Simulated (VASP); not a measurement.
# MgI2 (P-3m1) in VASP: settings compared

MgI2 is run at these levels: HSE06, PBE0; tasks: single point.

All numbers are computed with VASP 6.6.1; they aren't measurements. Logs are shortened: lines on timing, memory, paths and dates and some standing lists are left out, and cuts for length are marked.

## Step 1: The cell of the first run

It takes space group P-3m1 (No. 164, trigonal). Conventional cell: a = 4.157 Å, b = 4.157 Å, c = 6.873 Å, α = 90.00°, β = 90.00°, γ = 120.00°. Mg (site symmetry -3m) has 6 I at 2.92 Å within 3.8 Å. I (site symmetry 3m) has 3 Mg at 2.92 Å within 3.8 Å.

## Step 2: Single point, HSE06

File POSCAR:

```
MgI2
1.0
    4.1572130612      0.0000000000      0.0000000000
   -2.0786065306      3.6002521199      0.0000000000
    0.0000000000      0.0000000000      6.8733253065
Mg I
1 2
Direct
    0.0000000000      0.0000000000      0.0000000000
    0.3333333333      0.6666666667      0.2426220900
    0.6666666667      0.3333333333      0.7573779100
```

File INCAR.step1:

```
  PREC = Accurate
  ENCUT = 520
  EDIFF = 1E-5
  ISMEAR = 0
  SIGMA = 0.01
  LREAL = F
  LASPH = T
  NELM = 60
  ALGO = Normal
  ISIF = 2
  LWAVE = T
  GGA = PE
  NBANDS = 15
```

File INCAR.step2:

```
  PREC = Accurate
  ENCUT = 520
  EDIFF = 1E-7
  ISMEAR = 0
  SIGMA = 0.01
  LREAL = F
  LASPH = T
  NELM = 60
  ALGO = Normal
  ISIF = 2
  LWAVE = F
  LCHARG = T
  GGA = PE
  LHFCALC = T
  HFSCREEN = 0.2079
  PRECFOCK = Normal
  LELF = T
  LVHAR = T
  ISTART = 1
  NBANDS = 15
```

File KPOINTS:

```
Automatic mesh
0
Gamma
  6 6 2
```

Potentials or basis: VASP PAW PBE potentials, release 64 (Mg, I).

Command:

```
cat potpaw_PBE.64/Mg/POTCAR potpaw_PBE.64/I/POTCAR > POTCAR
cp INCAR.step1 INCAR
mpirun -np 1 vasp_std > vasp.out
cp INCAR.step2 INCAR
mpirun -np 1 vasp_std > vasp.out
```

OUTCAR:

```text
PREC = Accurate
   ENCUT = 520
   EDIFF = 1E-7
   ISMEAR = 0
   LREAL = F
   LASPH = T
   NELM = 60
   ISIF = 2
   GGA = PE
   LHFCALC = T
   HFSCREEN = 0.2079
   PRECFOCK = Normal
   ISTART = 1

 ion  position               nearest neighbor table
   1  0.000  0.000  0.000-   2 2.92   3 2.92   2 2.92   3 2.92   3 2.92   2 2.92
   2  0.333  0.667  0.243-   1 2.92   1 2.92   1 2.92
   3  0.667  0.333  0.757-   1 2.92   1 2.92   1 2.92

  LATTYP: Found a hexagonal cell.
 ALAT       =     4.1572130612
 C/A-ratio  =     1.6533493004

  Lattice vectors:

 A1 = (   4.1572130612,   0.0000000000,   0.0000000000)
 A2 = (  -2.0786065306,   3.6002521199,   0.0000000000)
 A3 = (   0.0000000000,   0.0000000000,   6.8733253065)

Analysis of symmetry for initial positions (statically):
=====================================================================
 Subroutine PRICEL returns:
 Original cell was already a primitive cell.

 Routine SETGRP: Setting up the symmetry group for a
 hexagonal supercell.

 Subroutine GETGRP returns: Found 12 space group operations
 (whereof 12 operations were pure point group operations)
 out of a pool of 24 trial point group operations.

The static configuration has the point symmetry D_3d.

Analysis of symmetry for dynamics (positions and initial velocities):
=====================================================================
 Subroutine PRICEL returns:
 Original cell was already a primitive cell.

 Routine SETGRP: Setting up the symmetry group for a
 hexagonal supercell.

 Subroutine GETGRP returns: Found 12 space group operations
 (whereof 12 operations were pure point group operations)
 out of a pool of 24 trial point group operations.

The dynamic configuration has the point symmetry D_3d.

 Subroutine INISYM returns: Found 12 space group operations
 (whereof 12 operations are pure point group operations),
 and found     1 'primitive' translations

----------------------------------------------------------------------------------------

                                     Primitive cell

  volume of cell :     102.8732

  direct lattice vectors                    reciprocal lattice vectors
     4.157213061  0.000000000  0.000000000     0.240545766  0.138879163  0.000000000
    -2.078606531  3.600252120  0.000000000     0.000000000  0.277758325  0.000000000
     0.000000000  0.000000000  6.873325306     0.000000000  0.000000000  0.145489986

  length of vectors
     4.157213061  4.157213061  6.873325306     0.277758325  0.277758325  0.145489986

  position of ions in fractional coordinates (direct lattice)
     0.000000000  0.000000000  0.000000000
     0.333333333  0.666666667  0.242622090
     0.666666667  0.333333333  0.757377910

  ion indices of the primitive-cell ions
   primitive index   ion index
                 1           1
                 2           2
                 3           3

----------------------------------------------------------------------------------------

 KPOINTS: Automatic mesh

Automatic generation of k-mesh.
 Grid dimensions read from file:
 generate k-points for:    6    6    2

 Generating k-lattice:

  Cartesian coordinates                     Fractional coordinates (reciprocal lattice)
     0.040090961  0.023146527  0.000000000     0.166666667  0.000000000  0.000000000
     0.000000000  0.046293054  0.000000000     0.000000000  0.166666667  0.000000000
     0.000000000  0.000000000  0.072744993     0.000000000  0.000000000  0.500000000

  Length of vectors
     0.046293054  0.046293054  0.072744993

  Shift w.r.t. Gamma in fractional coordinates (k-lattice)
     0.000000000  0.000000000  0.000000000

 Subroutine IBZKPT returns following result:
 ===========================================

 Found     14 irreducible k-points:

 Following reciprocal coordinates:
            Coordinates               Weight
  0.000000  0.000000  0.000000      1.000000
  0.166667 -0.000000  0.000000      6.000000
  0.333333 -0.000000  0.000000      6.000000
  0.500000 -0.000000  0.000000      3.000000
  0.166667  0.166667  0.000000      6.000000
  0.333333  0.166667  0.000000     12.000000
  0.333333  0.333333  0.000000      2.000000
  0.000000  0.000000  0.500000      1.000000
  0.166667 -0.000000  0.500000      6.000000
  0.333333 -0.000000  0.500000      6.000000
  0.500000 -0.000000  0.500000      3.000000
  0.166667  0.166667  0.500000      6.000000
  0.333333  0.166667  0.500000     12.000000
  0.333333  0.333333  0.500000      2.000000
   k-points           NKPTS =     14   k-points in BZ     NKDIM =     72   number of bands    NBANDS=     15
   number of dos      NEDOS =    301   number of ions     NIONS =      3
   total plane-waves  NPLWV =  55296
   dimension x,y,z NGX =    32 NGY =   32 NGZ =   54
   dimension x,y,z NGXF=    64 NGYF=   64 NGZF=  108
   ions per type =               1   2
   NGX,Y,Z   is equivalent  to a cutoff of  12.80, 12.80, 13.06 a.u.
   NGXF,Y,Z  is equivalent  to a cutoff of  25.59, 25.59, 26.12 a.u.
 SYSTEM =  unknown system
   PREC   = accura    normal or accurate (medium, high low for compatibility)
   ISTART =      1    job   : 0-new  1-cont  2-samecut
   ICHARG =      0    charge: 1-file 2-atom 10-const
   ISPIN  =      1    spin polarized calculation?
   LNONCOLLINEAR =      F non collinear calculations
   LSORBIT =      F    spin-orbit coupling
   LASPH  =      T    aspherical Exc in radial PAW
   ENCUT  =  520.0 eV  38.22 Ry    6.18 a.u.   7.73  7.73 12.78*2*pi/ulx,y,z
   NELM   =     60;   NELMIN=  2; NELMDL=  0     # of ELM steps
   EDIFF  = 0.1E-06   stopping-criterion for ELM
   LREAL  =      F    real-space projection
   EDIFFG = 0.1E-05   stopping-criterion for IOM
   NSW    =      0    number of steps for IOM
   IBRION =     -1    ionic relax: 0-MD 1-quasi-New 2-CG
   NFREE  =      0    steps in history (QN), initial steepest desc. (CG)
   ISIF   =      2    stress and relaxation
   ISYM   =      3    0-nonsym 1-usesym 2-fastsym
   POTIM  = 0.5000    time-step for ionic-motion
   TEBEG  =    0.0;   TEEND  =   0.0 temperature during run
   PSTRESS=    0.0 pullay stress
   NELECT =      16.0000    total number of electrons
   NUPDOWN=      -1.0000    fix difference up-down
   EMIN   =  10.00;   EMAX   =-10.00  energy-range for DOS
   EFERMI =   0.00;   METHOD = LEGACY
   ISMEAR =     0;   SIGMA  =   0.01  broadening in eV -4-tet -1-fermi 0-gaus
   EFERMI_NEDOS =   21; number of points for ismear=-14 and -15
   IALGO  =     38    algorithm
   IMIX   =      1    mixing-type and parameters
     AMIX     =   0.40;   BMIX     =  1.00
     AMIX_MAG =   1.60;   BMIX_MAG =  1.00
  volume/ion in A,a.u.               =      34.29       231.41
  Fermi-wavevector in a.u.,A,eV,Ry     =   0.880402  1.663718 10.545969  0.775107
  Thomas-Fermi vector in A             =   2.000757
   LORBIT       =      0    0 simple, 1 ext, 2 COOP (PROOUT), +10 PAW based schemes
   GGA     = PE    functional components
   LHFCALC =     T    Hartree Fock is set to
   PRECFOCK=normal    Normal, Fast or Accurate (Low or Medium for compatibility)
   ENCUT4O =  -1.0   cutoff for four orbital integrals eV
   NKREDX  =     1    reduce k-point grid by
   NKREDY  =     1    reduce k-point grid by
   NKREDZ  =     1    reduce k-point grid by
   AEXX    =    0.2500 exact exchange contribution
   HFSCREEN=    0.2079 screening length (either q_TF or 0.3 A-1)
   HFSCREENC=   0.2079 screening length for correlation (either q_TF or 0.3 A-1)
   ENCUTFOCK=  -1.0 apply spherical cutoff to Coloumb kernel
   IVDW    =     0    specifies the selected vdW correction
   LEPSILON=     F    determine dielectric tensor
   LRPA    =     F    only Hartree local field effects (RPA)
 non-spin polarized calculation
 Gauss-broadening in eV      SIGMA  =   0.01
  energy-cutoff  :      520.00
  volume of cell :      102.87
 maximum number of plane-waves:      2814
 NGX is ok and might be reduce to    32

 number of electron      16.0000001 magnetization

 Free energy of the ion-electron system (eV)
  ---------------------------------------------------
  ext. energy  EPLUGINS =         0.00000000
  ---------------------------------------------------
  free energy    TOTEN  =        -9.18951918 eV

  energy without entropy =       -9.18951918  energy(sigma->0) =       -9.18951918

 E-fermi :   1.6756     XC(G=0):  -6.8729

 val. band max:        1.6118350135   @ k =   0.0000   0.0000   0.0000
 cond. band min:       6.0867315239   @ k =   0.5000  -0.0000   0.5000
 fundamental gap:      4.4748965104
 Fermi energy:         1.6756404302

 k-point     1 :       0.0000    0.0000    0.0000
  band No.  band energies     occupation
      1     -11.5105      2.00000
      2     -10.7141      2.00000
      3      -2.2019      2.00000
      4       1.1233      2.00000
      5       1.1233      2.00000
      6       1.5327      2.00000
      7       1.5327      2.00000
      8       1.6118      2.00000
      9       6.2803      0.00000
     10       7.3340      0.00000
     11       9.3800      0.00000
     12       9.3800      0.00000
     13      10.1504      0.00000
     14      10.8491      0.00000
     15      10.8491      0.00000

 k-point     2 :       0.1667   -0.0000    0.0000
  band No.  band energies     occupation
      1     -11.3532      2.00000
      2     -10.6343      2.00000
      3      -1.9873      2.00000
      4       0.0796      2.00000
      5       0.6464      2.00000
      6       0.7905      2.00000
      7       1.4738      2.00000
      8       1.5047      2.00000
      9       7.1785      0.00000
     10       7.9939      0.00000
     11       8.8389      0.00000
     12       9.7730      0.00000
     13       9.8665      0.00000
     14      10.6897      0.00000
     15      11.2563      0.00000
[... 185 lines left out ...]
      3      -2.0766      2.00000
      4      -1.5806      2.00000
      5      -0.4671      2.00000
      6      -0.0430      2.00000
      7       0.8534      2.00000
      8       0.9883      2.00000
      9       6.8745      0.00000
     10       8.1710      0.00000
     11       8.8724      0.00000
     12       9.5520      0.00000
     13       9.8017      0.00000
     14      10.9638      0.00000
     15      11.9637      0.00000

 k-point    14 :       0.3333    0.3333    0.5000
  band No.  band energies     occupation
      1     -10.5189      2.00000
      2     -10.5189      2.00000
      3      -1.7805      2.00000
      4      -1.3692      2.00000
      5      -1.3692      2.00000
      6      -0.7627      2.00000
      7       1.0211      2.00000
      8       1.0211      2.00000
      9       7.4456      0.00000
     10       8.3750      0.00000
     11       8.3750      0.00000
     12       9.9890      0.00000
     13      11.0569      0.00000
     14      11.3083      0.00000
     15      11.5291      0.00000

------------------------ aborting loop because EDIFF is reached ----------------------------------------

  FORCE on cell =-STRESS in cart. coord.  units (eV):
  Direction    XX          YY          ZZ          XY          YZ          ZX
  --------------------------------------------------------------------------------------
  -------------------------------------------------------------------------------------
  Total        0.1511496      0.1511496      0.2639980     -0.0000000      0.0000000     -0.0000000
  in kB        2.3540485      2.3540485      4.1115841     -0.0000000      0.0000000     -0.0000000
  external PRESSURE =       2.9398937 kB  Pullay stress =       0.0000000 kB

 VOLUME and BASIS-vectors are now :
 -----------------------------------------------------------------------------
  energy-cutoff  :      520.00
  volume of cell :      102.87
      direct lattice vectors                 reciprocal lattice vectors
     4.157213061  0.000000000  0.000000000     0.240545766  0.138879163  0.000000000
    -2.078606531  3.600252120  0.000000000     0.000000000  0.277758325  0.000000000
     0.000000000  0.000000000  6.873325306     0.000000000  0.000000000  0.145489986

 POSITION                                       TOTAL-FORCE (eV/Angst)
 -----------------------------------------------------------------------------------
      0.00000      0.00000      0.00000        -0.000000      0.000000      0.000000
     -0.00000      2.40017      1.66762         0.000000      0.000000     -0.127355
      2.07861      1.20008      5.20570        -0.000000      0.000000      0.127355
 -----------------------------------------------------------------------------------
    total drift:                               -0.000000      0.000000     -0.000226

  FREE ENERGIE OF THE ION-ELECTRON SYSTEM (eV)
  ---------------------------------------------------
  free  energy   TOTEN  =        -9.1895191846 eV

  energy  without entropy=       -9.1895191846  energy(sigma->0) =       -9.18951918
```

It took 29 min on 1 thread of Oxide Virtual Turin-like, shared host; peak memory 0.32 GiB.

What came out:

| Quantity | Value |
| --- | --- |
| Free energy | -9.1895 eV |
| Pressure | 0.3 GPa |
| Largest force | 0.127 eV/Å |
| Band gap on the k mesh | 4.47 eV (least direct gap 4.67 eV) |

Forces in eV/Å, atoms in the order of the input:
```
Mg   0.000  0.000  0.000
I    0.000  0.000 -0.127
I    0.000  0.000  0.127
```

Caveat: the k points lie up to 0.46 Å⁻¹ apart; the PAW data sets were made with another functional, which shifts forces and pressure a little; spin-orbit coupling is left out, which moves the levels of the heavy elements; this functional lacks dispersion, which binds layers or chains, so the pressure and a relaxed spacing across them are unreliable. A k mesh can miss the band edges.

## Step 3: Single point, PBE0

POSCAR is that of step 2.

File INCAR.step1:

```
SYSTEM = MgI2
PREC = Accurate ; ENCUT = 520
EDIFF = 1E-5 ; ISMEAR = 0
SIGMA = 0.01 ; LREAL = .FALSE.
LASPH = .TRUE. ; NELM = 60
ALGO = Normal ; ISIF = 2
LWAVE = .TRUE. ; LCHARG = .FALSE.
GGA = PE ; NBANDS = 15
```

File INCAR.step2:

```
SYSTEM = MgI2
PREC = Accurate ; ENCUT = 520
EDIFF = 1E-6 ; ISMEAR = 0
SIGMA = 0.01 ; LREAL = .FALSE.
LASPH = .TRUE. ; NELM = 60
ALGO = Normal ; ISIF = 2
LWAVE = .FALSE. ; LCHARG = .FALSE.
GGA = PE ; LHFCALC = .TRUE.
AEXX = 0.25 ; PRECFOCK = Normal
ISTART = 1 ; NBANDS = 15
```

File KPOINTS:

```
Automatic mesh
0
G
  6 6 2
  0 0 0
```

Potentials or basis: VASP PAW PBE potentials, release 64 (Mg, I).

Command:

```
cat potpaw_PBE.64/Mg/POTCAR potpaw_PBE.64/I/POTCAR > POTCAR
cp INCAR.step1 INCAR
mpirun -np 1 vasp_std > vasp.out
cp INCAR.step2 INCAR
mpirun -np 1 vasp_std > vasp.out
```

Wall time 31 min (1 thread of Oxide Virtual Turin-like, shared host); peak memory 0.22 GiB.

Results (log left out):

```yaml
Free_energy: -9.8800 eV
Pressure: 0.2 GPa
Largest_force: 0.117 eV/Å
Band_gap_on_the_k_mesh: 5.20 eV (least direct gap 5.37 eV)
```

Forces on the atoms (eV/Å):
```
Mg   0.000  0.000  0.000
I    0.000  0.000 -0.117
I    0.000  0.000  0.117
```

Stress tensor (GPa, compression positive):
```
0.18 0.00 0.00
0.00 0.18 0.00
0.00 0.00 0.38
```

Levels at points of the mesh, in eV from the valence-band top:
```csv
k point,band 6,band 7,band 8,band 9,band 10,band 11
"(0.00, 0.00, 0.00)",-0.07,-0.07,0.00,5.37,6.43,8.51
"(0.50, 0.00, 0.00)",-1.50,-0.97,-0.48,5.29,7.02,7.18
"(0.00, 0.00, 0.50)",-0.37,-0.18,-0.18,6.38,6.53,8.31
"(0.50, 0.00, 0.50)",-1.23,-0.87,-0.74,5.20,6.87,7.37
```

Caveat: the k points lie up to 0.46 Å⁻¹ apart; the PAW data sets were made with another functional, which shifts forces and pressure a little; spin-orbit coupling is left out, which moves the levels of the heavy elements; this functional lacks dispersion, which binds layers or chains, so the pressure and a relaxed spacing across them are unreliable. A k mesh can miss the band edges.
